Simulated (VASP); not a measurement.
# Sc3W (Fm-3m) in VASP: a series of runs

Aim: see how the results for Sc3W move with the level of theory and the settings. Levels: PBE, RPBE. Tasks: single point.

All numbers are computed with VASP 6.6.1; they aren't measurements. Logs are shortened: lines on timing, memory, paths and dates and some standing lists are left out, and cuts for length are marked.

### 1 The cell of the first run

The structure is cubic, space group Fm-3m (No. 225). The conventional cell has a = 6.884 Å, b = 6.884 Å, c = 6.884 Å, α = 90.00°, β = 90.00°, γ = 90.00°. Within 3.9 Å of Sc (site symmetry -43m) lie 10 Sc at 2.98 to 3.44 Å and 4 W at 2.98 Å. Within 3.9 Å of Sc (site symmetry m-3m) lie 8 Sc at 2.98 Å and 6 W at 3.44 Å. W (site symmetry m-3m) has 14 Sc at 2.98 to 3.44 Å within 3.9 Å.

The cell was generated, and may not be a known phase.

### 2 Single point, PBE, collinear spin

File INCAR:

```
ALGO = Normal
EDIFF = 1E-6
ENCUT = 500
GGA = PE
GGA_COMPAT = F
ISIF = 2
ISMEAR = 0
ISPIN = 2
LASPH = T
LCHARG = F
LMAXMIX = 4
LORBIT = 11
LREAL = F
LWAVE = F
MAGMOM = 1 1 1 0
NBANDS = 36
NELM = 200
PREC = Accurate
SIGMA = 0.1
```

File KPOINTS:

```
k-points
0
Gamma
  4 4 4
```

File POSCAR:

```
Sc3W
1.0
    0.0000000000      3.4419384066      3.4419384066
    3.4419384066      0.0000000000      3.4419384066
    3.4419384066      3.4419384066      0.0000000000
Sc W
3 1
Direct
    0.2500000000      0.2500000000      0.2500000000
    0.7500000000      0.7500000000      0.7500000000
    0.5000000000      0.5000000000      0.5000000000
    0.0000000000      0.0000000000      0.0000000000
```

Potentials or basis: VASP PAW PBE potentials, release 64 (Sc_sv, W_sv).

Command:

```bash
$ cat potpaw_PBE.64/Sc_sv/POTCAR potpaw_PBE.64/W_sv/POTCAR > POTCAR
$ mpirun -np 1 vasp_std > vasp.out
```

OUTCAR:

```text
EDIFF = 1E-6
   ENCUT = 500
   GGA = PE
   ISIF = 2
   ISMEAR = 0
   ISPIN = 2
   LASPH = T
   LORBIT = 11
   LREAL = F
   NELM = 200
   PREC = Accurate

 ion  position               nearest neighbor table
   1  0.250  0.250  0.250-   4 2.98   4 2.98   4 2.98   3 2.98   3 2.98   3 2.98   4 2.98   3 2.98

   2  0.750  0.750  0.750-   3 2.98   3 2.98   3 2.98   4 2.98   4 2.98   4 2.98   4 2.98   3 2.98

   3  0.500  0.500  0.500-   1 2.98   1 2.98   1 2.98   2 2.98   2 2.98   2 2.98   2 2.98   1 2.98
                             4 3.44   4 3.44   4 3.44   4 3.44   4 3.44   4 3.44
   4  0.000  0.000  0.000-   2 2.98   2 2.98   2 2.98   1 2.98   1 2.98   1 2.98   2 2.98   1 2.98
                             3 3.44   3 3.44   3 3.44   3 3.44   3 3.44   3 3.44

  LATTYP: Found a face centered cubic cell.
 ALAT       =     6.8838768132

  Lattice vectors:

 A1 = (   0.0000000000,   3.4419384066,   3.4419384066)
 A2 = (   3.4419384066,   0.0000000000,   3.4419384066)
 A3 = (   3.4419384066,   3.4419384066,   0.0000000000)

Analysis of symmetry for initial positions (statically):
=====================================================================
 Subroutine PRICEL returns:
 Original cell was already a primitive cell.

 Routine SETGRP: Setting up the symmetry group for a
 face centered cubic supercell.

 Subroutine GETGRP returns: Found 48 space group operations
 (whereof 48 operations were pure point group operations)
 out of a pool of 48 trial point group operations.

The static configuration has the point symmetry O_h .

Analysis of symmetry for dynamics (positions and initial velocities):
=====================================================================
 Subroutine PRICEL returns:
 Original cell was already a primitive cell.

 Routine SETGRP: Setting up the symmetry group for a
 face centered cubic supercell.

 Subroutine GETGRP returns: Found 48 space group operations
 (whereof 48 operations were pure point group operations)
 out of a pool of 48 trial point group operations.

The dynamic configuration has the point symmetry O_h .

Analysis of structural, dynamic, and magnetic symmetry:
=====================================================================
 Subroutine PRICEL returns:
 Original cell was already a primitive cell.

 Routine SETGRP: Setting up the symmetry group for a
 face centered cubic supercell.

 Subroutine GETGRP returns: Found 48 space group operations
 (whereof 48 operations were pure point group operations)
 out of a pool of 48 trial point group operations.

The overall configuration has the point symmetry O_h .

 Subroutine INISYM returns: Found 48 space group operations
 (whereof 48 operations are pure point group operations),
 and found     1 'primitive' translations

----------------------------------------------------------------------------------------

                                     Primitive cell

  volume of cell :      81.5529

  direct lattice vectors                    reciprocal lattice vectors
     0.000000000  3.441938407  3.441938407    -0.145266981  0.145266981  0.145266981
     3.441938407  0.000000000  3.441938407     0.145266981 -0.145266981  0.145266981
     3.441938407  3.441938407  0.000000000     0.145266981  0.145266981 -0.145266981

  length of vectors
     4.867635975  4.867635975  4.867635975     0.251609791  0.251609791  0.251609791

  position of ions in fractional coordinates (direct lattice)
     0.250000000  0.250000000  0.250000000
     0.750000000  0.750000000  0.750000000
     0.500000000  0.500000000  0.500000000
     0.000000000  0.000000000  0.000000000

  ion indices of the primitive-cell ions
   primitive index   ion index
                 1           1
                 2           2
                 3           3
                 4           4

----------------------------------------------------------------------------------------

 KPOINTS: k-points

Automatic generation of k-mesh.
 Grid dimensions read from file:
 generate k-points for:    4    4    4

 Generating k-lattice:

  Cartesian coordinates                     Fractional coordinates (reciprocal lattice)
    -0.036316745  0.036316745  0.036316745     0.250000000  0.000000000  0.000000000
     0.036316745 -0.036316745  0.036316745     0.000000000  0.250000000  0.000000000
     0.036316745  0.036316745 -0.036316745     0.000000000  0.000000000  0.250000000

  Length of vectors
     0.062902448  0.062902448  0.062902448

  Shift w.r.t. Gamma in fractional coordinates (k-lattice)
     0.000000000  0.000000000  0.000000000

 Subroutine IBZKPT returns following result:
 ===========================================

 Found      8 irreducible k-points:

 Following reciprocal coordinates:
            Coordinates               Weight
  0.000000  0.000000  0.000000      1.000000
  0.250000  0.000000  0.000000      8.000000
  0.500000  0.000000  0.000000      4.000000
  0.250000  0.250000  0.000000      6.000000
  0.500000  0.250000  0.000000     24.000000
 -0.250000  0.250000  0.000000     12.000000
  0.500000  0.500000  0.000000      3.000000
 -0.250000  0.500000  0.250000      6.000000
   k-points           NKPTS =      8   k-points in BZ     NKDIM =      8   number of bands    NBANDS=     36
   number of dos      NEDOS =    301   number of ions     NIONS =      4
   total plane-waves  NPLWV =  46656
   dimension x,y,z NGX =    36 NGY =   36 NGZ =   36
   dimension x,y,z NGXF=    72 NGYF=   72 NGZF=   72
   ions per type =               3   1
   NGX,Y,Z   is equivalent  to a cutoff of  12.30, 12.30, 12.30 a.u.
   NGXF,Y,Z  is equivalent  to a cutoff of  24.59, 24.59, 24.59 a.u.
 SYSTEM =  unknown system
   PREC   = accura    normal or accurate (medium, high low for compatibility)
   ISTART =      0    job   : 0-new  1-cont  2-samecut
   ICHARG =      2    charge: 1-file 2-atom 10-const
   ISPIN  =      2    spin polarized calculation?
   LNONCOLLINEAR =      F non collinear calculations
   LSORBIT =      F    spin-orbit coupling
   LASPH  =      T    aspherical Exc in radial PAW
   ENCUT  =  500.0 eV  36.75 Ry    6.06 a.u.   8.87  8.87  8.87*2*pi/ulx,y,z
   NELM   =    200;   NELMIN=  2; NELMDL= -5     # of ELM steps
   EDIFF  = 0.1E-05   stopping-criterion for ELM
   LREAL  =      F    real-space projection
   EDIFFG = 0.1E-04   stopping-criterion for IOM
   NSW    =      0    number of steps for IOM
   IBRION =     -1    ionic relax: 0-MD 1-quasi-New 2-CG
   NFREE  =      0    steps in history (QN), initial steepest desc. (CG)
   ISIF   =      2    stress and relaxation
   ISYM   =      2    0-nonsym 1-usesym 2-fastsym
   POTIM  = 0.5000    time-step for ionic-motion
   TEBEG  =    0.0;   TEEND  =   0.0 temperature during run
   PSTRESS=    0.0 pullay stress
   NELECT =      47.0000    total number of electrons
   NUPDOWN=      -1.0000    fix difference up-down
   EMIN   =  10.00;   EMAX   =-10.00  energy-range for DOS
   EFERMI =   0.00;   METHOD = LEGACY
   ISMEAR =     0;   SIGMA  =   0.10  broadening in eV -4-tet -1-fermi 0-gaus
   EFERMI_NEDOS =   21; number of points for ismear=-14 and -15
   IALGO  =     38    algorithm
   IMIX   =      4    mixing-type and parameters
     AMIX     =   0.40;   BMIX     =  1.00
     AMIX_MAG =   1.60;   BMIX_MAG =  1.00
  volume/ion in A,a.u.               =      20.39       137.59
  Fermi-wavevector in a.u.,A,eV,Ry     =   1.362368  2.574502 25.253038  1.856046
  Thomas-Fermi vector in A             =   2.488863
   LORBIT       =     11    0 simple, 1 ext, 2 COOP (PROOUT), +10 PAW based schemes
   GGA     = PE    functional components
   LHFCALC =     F    Hartree Fock is set to
   AEXX    =    0.0000 exact exchange contribution
   IVDW    =     0    specifies the selected vdW correction
   LEPSILON=     F    determine dielectric tensor
   LRPA    =     F    only Hartree local field effects (RPA)
 spin polarized calculation
 Gauss-broadening in eV      SIGMA  =   0.10
  energy-cutoff  :      500.00
  volume of cell :       81.55
 maximum number of plane-waves:      2120
   NGX = 17   NGY = 17   NGZ = 17

 number of electron      46.9999989 magnetization      -0.0005288

 number of electron      46.9999989 magnetization       0.0000400

 Free energy of the ion-electron system (eV)
  ---------------------------------------------------
  ext. energy  EPLUGINS =         0.00000000
  ---------------------------------------------------
  free energy    TOTEN  =       -30.52784969 eV

  energy without entropy =      -30.51696402  energy(sigma->0) =      -30.52240686

 E-fermi :   5.5011     XC(G=0): -11.0429

 val. band max:        5.4281297597   @ k =   0.0000   0.0000   0.0000
 cond. band min:       5.5952144044   @ k =  -0.2500   0.5000   0.2500
 fundamental gap:      0.1670846447
 Fermi energy:         5.5011251934

 spin component 1

 k-point     1 :       0.0000    0.0000    0.0000
  band No.  band energies     occupation
      1     -67.5273      1.00000
      2     -43.8869      1.00000
      3     -43.2269      1.00000
      4     -43.2047      1.00000
      5     -31.7255      1.00000
      6     -31.7255      1.00000
[... 293 lines left out ...]
     34       9.4208      0.00000
     35       9.8463      0.00000
 Fermi energy:         5.5011251934

 spin component 2

 k-point     1 :       0.0000    0.0000    0.0000
  band No.  band energies     occupation
      1     -67.5274      1.00000
      2     -43.8868      1.00000
      3     -43.2269      1.00000
      4     -43.2047      1.00000
      5     -31.7255      1.00000
      6     -31.7255      1.00000
[... 293 lines left out ...]
     34       9.4207      0.00000
     35       9.8432      0.00000
 [bands above 35 left out]

------------------------ aborting loop because EDIFF is reached ----------------------------------------

  FORCE on cell =-STRESS in cart. coord.  units (eV):
  Direction    XX          YY          ZZ          XY          YZ          ZX
  --------------------------------------------------------------------------------------
  -------------------------------------------------------------------------------------
  Total       -0.0876134     -0.0876134     -0.0876134      0.0000000     -0.0000000      0.0000000
  in kB       -1.7212425     -1.7212425     -1.7212425      0.0000000     -0.0000000      0.0000000
  external PRESSURE =      -1.7212425 kB  Pullay stress =       0.0000000 kB

 VOLUME and BASIS-vectors are now :
 -----------------------------------------------------------------------------
  energy-cutoff  :      500.00
  volume of cell :       81.55
      direct lattice vectors                 reciprocal lattice vectors
     0.000000000  3.441938407  3.441938407    -0.145266981  0.145266981  0.145266981
     3.441938407  0.000000000  3.441938407     0.145266981 -0.145266981  0.145266981
     3.441938407  3.441938407  0.000000000     0.145266981  0.145266981 -0.145266981

 POSITION                                       TOTAL-FORCE (eV/Angst)
 -----------------------------------------------------------------------------------
      1.72097      1.72097      1.72097        -0.000000      0.000000      0.000000
      5.16291      5.16291      5.16291         0.000000     -0.000000      0.000000
      3.44194      3.44194      3.44194        -0.000000      0.000000     -0.000000
      0.00000      0.00000      0.00000        -0.000000      0.000000     -0.000000
 -----------------------------------------------------------------------------------
    total drift:                                0.000000      0.000000      0.000000

  FREE ENERGIE OF THE ION-ELECTRON SYSTEM (eV)
  ---------------------------------------------------
  free  energy   TOTEN  =       -30.5278496860 eV

  energy  without entropy=      -30.5169640243  energy(sigma->0) =      -30.52240686

 total charge

# of ion       s       p       d       tot
------------------------------------------
    1        2.283   6.140   1.135   9.558
    2        2.283   6.140   1.135   9.558
    3        2.283   6.118   1.093   9.494
    4        2.400   6.109   3.405  11.914
--------------------------------------------------
tot          9.250  24.507   6.768  40.524

 magnetization (x)

# of ion       s       p       d       tot
------------------------------------------
    1        0.000   0.000   0.000   0.000
    2        0.000   0.000   0.000   0.000
    3        0.000   0.000  -0.000   0.000
    4       -0.000  -0.000  -0.000  -0.000
--------------------------------------------------
tot          0.000   0.000  -0.000  -0.000
```

It took 74 s on 1 thread of Intel Xeon 8481C, shared host; peak memory 0.25 GiB.

What came out:

| Quantity | Value |
| --- | --- |
| Free energy | -30.5278 eV |
| Pressure | -0.2 GPa |
| Net moment | 0.00 μB per cell |
| Valence electrons inside the program's atomic spheres | Sc 9.56, 9.49 (each value once); W 11.91 |

Levels at points of the mesh, in eV from the Fermi level:
Spin up:
```csv
k point,band 21,band 22,band 23,band 24,band 25,band 26
"(0.00, 0.00, 0.00)",-0.94,-0.94,-0.07,-0.07,-0.07,1.43
"(0.50, 0.00, 0.00)",-0.70,-0.48,-0.48,-0.39,-0.39,0.28
"(0.50, 0.50, 0.00)",-0.42,-0.39,-0.39,0.78,1.05,1.05
```
Spin down:
| k point | band 21 | band 22 | band 23 | band 24 | band 25 | band 26 |
| --- | --- | --- | --- | --- | --- | --- |
| (0.00, 0.00, 0.00) | -0.94 | -0.94 | -0.07 | -0.07 | -0.07 | 1.43 |
| (0.50, 0.00, 0.00) | -0.70 | -0.48 | -0.48 | -0.39 | -0.39 | 0.28 |
| (0.50, 0.50, 0.00) | -0.42 | -0.39 | -0.39 | 0.78 | 1.05 | 1.05 |

Caveat: the k points lie up to 0.40 Å⁻¹ apart; spin-orbit coupling is left out, which moves the levels of the heavy elements.

### 3 Single point, RPBE

File INCAR:

```
  PREC = Accurate
  ENCUT = 500
  EDIFF = 1E-6
  ISMEAR = 0
  SIGMA = 0.1
  LREAL = False
  LASPH = True
  NELM = 120
  ALGO = Normal
  ISIF = 2
  LWAVE = False
  LCHARG = True
  GGA = RP
  LELF = True
  LVHAR = True
  NBANDS = 32
  GGA_COMPAT = False
```

File KPOINTS:

```
Automatic mesh
0
Gamma
  12 12 12
```

File POSCAR:

```
Sc3W
1.0
    0.0000000000      3.4429405338      3.4429405338
    3.4429405338      0.0000000000      3.4429405338
    3.4429405338      3.4429405338      0.0000000000
Sc W
3 1
Direct
    0.2500000000      0.2500000000      0.2500000000
    0.7500000000      0.7500000000      0.7500000000
    0.5000000000      0.5000000000      0.5000000000
    0.0000000000      0.0000000000      0.0000000000
```

Potentials or basis: VASP PAW PBE potentials, release 64 (Sc_sv, W_sv).

Command:

```bash
$ cat potpaw_PBE.64/Sc_sv/POTCAR potpaw_PBE.64/W_sv/POTCAR > POTCAR
$ mpirun -np 1 vasp_std > vasp.out
```

Wall time 3.4 min (1 thread of Intel Xeon 8481C, shared host); peak memory 0.31 GiB.

Results (log left out):

```
Free energy            : -28.9282 eV
Pressure               : 2.8 GPa
Band gap on the k mesh : zero (an odd number of electrons rules out a gap without spin polarisation)
```

Levels at points of the mesh, in eV from the Fermi level:
```tsv
k point	band 20	band 21	band 22	band 23	band 24	band 25	band 26	band 27
(0.00, 0.00, 0.00)	-0.93	-0.93	-0.93	-0.05	-0.05	-0.05	1.47	1.47
(0.50, 0.00, 0.00)	-1.13	-0.69	-0.47	-0.47	-0.38	-0.38	0.34	0.53
(0.50, 0.50, 0.00)	-2.27	-0.41	-0.37	-0.37	0.80	1.04	1.04	1.38
```

Caveat: the PAW data sets were made with another functional, which shifts forces and pressure a little; spin-orbit coupling is left out, which moves the levels of the heavy elements.

The gap in the log of VASP goes by the Fermi energy; the results here count the filled bands.